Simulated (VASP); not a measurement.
# Se (Im-3m) in VASP: a series of runs

Se is run at these levels: r2SCAN; tasks: single point.

All numbers are computed with VASP 6.6.1; they aren't measurements. Logs are shortened: lines on timing, memory, paths and dates and some standing lists are left out, and cuts for length are marked.

### Step 1. The cell of the first run

It takes space group Im-3m (No. 229, cubic). The conventional cell has a = 2.846 Å, b = 2.846 Å, c = 2.846 Å, α = 90.00°, β = 90.00°, γ = 90.00°. Within 3.3 Å of Se (site symmetry m-3m) lie 14 Se at 2.46 to 2.85 Å.

This isn't the form of Se at room conditions, which is trigonal, of chains.

### Step 2. Single point, r2SCAN

File POSCAR:

```
Se
1.0
   -1.4229917140      1.4229917140      1.4229917140
    1.4229917140     -1.4229917140      1.4229917140
    1.4229917140      1.4229917140     -1.4229917140
Se
1
Direct
    0.0000000000      0.0000000000      0.0000000000
```

File INCAR.step1:

```
SYSTEM = Se
PREC = Accurate ; ENCUT = 550
ISMEAR = -1 ; SIGMA = 0.1
LREAL = .False. ; LASPH = .True.
NELM = 120 ; NBANDS = 9
GGA = PE ; ALGO = Normal
EDIFF = 1E-5 ; LWAVE = .True.
LCHARG = .False. ; GGA_COMPAT = .False.
```

File INCAR.step2:

```
SYSTEM = Se
PREC = Accurate ; ENCUT = 550
EDIFF = 1E-6 ; ISMEAR = -1
SIGMA = 0.1 ; LREAL = .False.
LASPH = .True. ; NELM = 120
ALGO = Normal ; ISIF = 2
LWAVE = .False. ; LCHARG = .False.
METAGGA = R2SCAN ; LMIXTAU = .True.
NBANDS = 9 ; ISTART = 1
GGA_COMPAT = .False.
```

File KPOINTS:

```
Automatic mesh
0
Gamma
  20 20 20
  0 0 0
```

Potentials or basis: VASP PAW PBE potentials, release 64 (Se).

On the command line:

```console
$ cat potpaw_PBE.64/Se/POTCAR > POTCAR
$ cp INCAR.step1 INCAR
$ mpirun -np 1 vasp_std > vasp.out
$ cp INCAR.step2 INCAR
$ mpirun -np 1 vasp_std > vasp.out
```

OUTCAR:

```text
SYSTEM = Se
   PREC = Accurate
   ENCUT = 550
   EDIFF = 1E-6
   ISMEAR = -1
   LREAL = .False.
   LASPH = .True.
   NELM = 120
   ISIF = 2
   METAGGA = R2SCAN
   ISTART = 1

 ion  position               nearest neighbor table
   1  0.000  0.000  0.000-

  LATTYP: Found a body centered cubic cell.
 ALAT       =     2.8459834280

  Lattice vectors:

 A1 = (  -1.4229917140,   1.4229917140,   1.4229917140)
 A2 = (   1.4229917140,  -1.4229917140,   1.4229917140)
 A3 = (   1.4229917140,   1.4229917140,  -1.4229917140)

Analysis of symmetry for initial positions (statically):
=====================================================================
 Subroutine PRICEL returns:
 Original cell was already a primitive cell.

 Routine SETGRP: Setting up the symmetry group for a
 body centered cubic supercell.

 Subroutine GETGRP returns: Found 48 space group operations
 (whereof 48 operations were pure point group operations)
 out of a pool of 48 trial point group operations.

The static configuration has the point symmetry O_h .

Analysis of symmetry for dynamics (positions and initial velocities):
=====================================================================
 Subroutine PRICEL returns:
 Original cell was already a primitive cell.

 Routine SETGRP: Setting up the symmetry group for a
 body centered cubic supercell.

 Subroutine GETGRP returns: Found 48 space group operations
 (whereof 48 operations were pure point group operations)
 out of a pool of 48 trial point group operations.

The dynamic configuration has the point symmetry O_h .

 Subroutine INISYM returns: Found 48 space group operations
 (whereof 48 operations are pure point group operations),
 and found     1 'primitive' translations

----------------------------------------------------------------------------------------

                                     Primitive cell

  volume of cell :      11.5257

  direct lattice vectors                    reciprocal lattice vectors
    -1.422991714  1.422991714  1.422991714     0.000000000  0.351372390  0.351372390
     1.422991714 -1.422991714  1.422991714     0.351372390  0.000000000  0.351372390
     1.422991714  1.422991714 -1.422991714     0.351372390  0.351372390  0.000000000

  length of vectors
     2.464693947  2.464693947  2.464693947     0.496915600  0.496915600  0.496915600

  position of ions in fractional coordinates (direct lattice)
     0.000000000  0.000000000  0.000000000

  ion indices of the primitive-cell ions
[... 71 lines left out ...]
   LASPH  =      T    aspherical Exc in radial PAW
   ENCUT  =  550.0 eV  40.42 Ry    6.36 a.u.   4.71  4.71  4.71*2*pi/ulx,y,z
   NELM   =    120;   NELMIN=  2; NELMDL=  0     # of ELM steps
   EDIFF  = 0.1E-05   stopping-criterion for ELM
   LREAL  =      F    real-space projection
   EDIFFG = 0.1E-04   stopping-criterion for IOM
   NSW    =      0    number of steps for IOM
   IBRION =     -1    ionic relax: 0-MD 1-quasi-New 2-CG
   NFREE  =      0    steps in history (QN), initial steepest desc. (CG)
   ISIF   =      2    stress and relaxation
   ISYM   =      2    0-nonsym 1-usesym 2-fastsym
   POTIM  = 0.5000    time-step for ionic-motion
   TEBEG  =    0.0;   TEEND  =   0.0 temperature during run
   PSTRESS=    0.0 pullay stress
   NELECT =       6.0000    total number of electrons
   NUPDOWN=      -1.0000    fix difference up-down
   EMIN   =  10.00;   EMAX   =-10.00  energy-range for DOS
   EFERMI =   0.00;   METHOD = LEGACY
   ISMEAR =    -1;   SIGMA  =   0.10  broadening in eV -4-tet -1-fermi 0-gaus
   EFERMI_NEDOS =   21; number of points for ismear=-14 and -15
   IALGO  =     38    algorithm
   IMIX   =      4    mixing-type and parameters
     AMIX     =   0.40;   BMIX     =  1.00
     AMIX_MAG =   1.60;   BMIX_MAG =  1.00
  volume/ion in A,a.u.               =      11.53        77.78
  Fermi-wavevector in a.u.,A,eV,Ry     =   1.316951  2.488676 23.597392  1.734359
  Thomas-Fermi vector in A             =   2.447026
   LORBIT       =      0    0 simple, 1 ext, 2 COOP (PROOUT), +10 PAW based schemes
   METAGGA = R2SCAN    functional components
   LHFCALC =     F    Hartree Fock is set to
   AEXX    =    0.0000 exact exchange contribution
   IVDW    =     0    specifies the selected vdW correction
   LEPSILON=     F    determine dielectric tensor
   LRPA    =     F    only Hartree local field effects (RPA)
 non-spin polarized calculation
  energy-cutoff  :      550.00
  volume of cell :       11.53
 maximum number of plane-waves:       370
   NGX =  9   NGY =  9   NGZ =  9

 number of electron       6.0000000 magnetization

 Free energy of the ion-electron system (eV)
  ---------------------------------------------------
  ext. energy  EPLUGINS =         0.00000000
  ---------------------------------------------------
  free energy    TOTEN  =       -11.13811814 eV

  energy without entropy =      -11.12461392  energy(sigma->0) =      -11.13136603

 E-fermi :  14.5023     XC(G=0): -14.1753

 val. band max:       14.4994656247   @ k =   0.3000   0.0500   0.0500
 cond. band min:      14.5122650995   @ k =   0.1500   0.1000   0.1000
 fundamental gap:      0.0127994748
 Fermi energy:        14.5023331001

 k-point     1 :       0.0000    0.0000    0.0000
  band No.  band energies     occupation
      1      -9.8903      2.00000
      2      21.9311      0.00000
      3      21.9311      0.00000
      4      21.9311      0.00000
      5      28.8337      0.00000
      6      28.8337      0.00000
      7      28.8337      0.00000
      8      33.2459      0.00000
      9      33.2459      0.00000
[... 265 lines left out ...]
 k-point    24 :       0.2500    0.1000   -0.0000
  band No.  band energies     occupation
      1      -6.1695      2.00000
      2       9.1331      2.00000
      3      14.5349      0.83836
      4      18.2518      0.00000
      5      24.6785      0.00000
      6      26.7693      0.00000
      7      31.2360      0.00000
      8      36.8072      0.00000
      9      38.7975      0.00000

 [... further k-points ...]
[... 5 lines left out ...]
  --------------------------------------------------------------------------------------
  -------------------------------------------------------------------------------------
  Total       10.7157527     10.7157527     10.7157527     -0.0000000     -0.0000000     -0.0000000
  in kB     1489.5879808   1489.5879808   1489.5879808     -0.0000000     -0.0000000     -0.0000000
  external PRESSURE =    1489.5879808 kB  Pullay stress =       0.0000000 kB

 VOLUME and BASIS-vectors are now :
 -----------------------------------------------------------------------------
  energy-cutoff  :      550.00
  volume of cell :       11.53
      direct lattice vectors                 reciprocal lattice vectors
    -1.422991714  1.422991714  1.422991714     0.000000000  0.351372390  0.351372390
     1.422991714 -1.422991714  1.422991714     0.351372390  0.000000000  0.351372390
     1.422991714  1.422991714 -1.422991714     0.351372390  0.351372390  0.000000000

 POSITION                                       TOTAL-FORCE (eV/Angst)
 -----------------------------------------------------------------------------------
      0.00000      0.00000      0.00000        -0.000000      0.000000     -0.000000
 -----------------------------------------------------------------------------------
    total drift:                                0.000000     -0.000000     -0.000000

  FREE ENERGIE OF THE ION-ELECTRON SYSTEM (eV)
  ---------------------------------------------------
  free  energy   TOTEN  =       -11.1381181437 eV

  energy  without entropy=      -11.1246139152  energy(sigma->0) =      -11.13136603
```

It took 1.8 min on 1 thread of Intel Xeon 8481C, shared host; peak memory 0.15 GiB.

Results:

- Free energy: -11.1381 eV
- Pressure: 149.0 GPa
- Band gap on the k mesh: zero (bands 3 and 4 overlap by 15.79 eV)

Levels at points of the mesh, in eV from the Fermi level:
```tsv
k point	band 1	band 2	band 3	band 4	band 5	band 6	band 7
(0.00, 0.00, 0.00)	-24.39	7.43	7.43	7.43	14.33	14.33	14.33
(0.50, 0.00, 0.00)	-16.01	-13.32	0.33	4.17	7.65	8.58	23.00
(0.50, 0.50, 0.50)	-8.29	-6.61	-6.61	-6.61	0.88	0.88	30.98
```

Caveat: the cell stands under pressure; the PAW data sets were made with another functional, which shifts forces and pressure a little.

[end of part 1 of 2]

The gap in the log of VASP goes by the Fermi energy; the results here count the filled bands.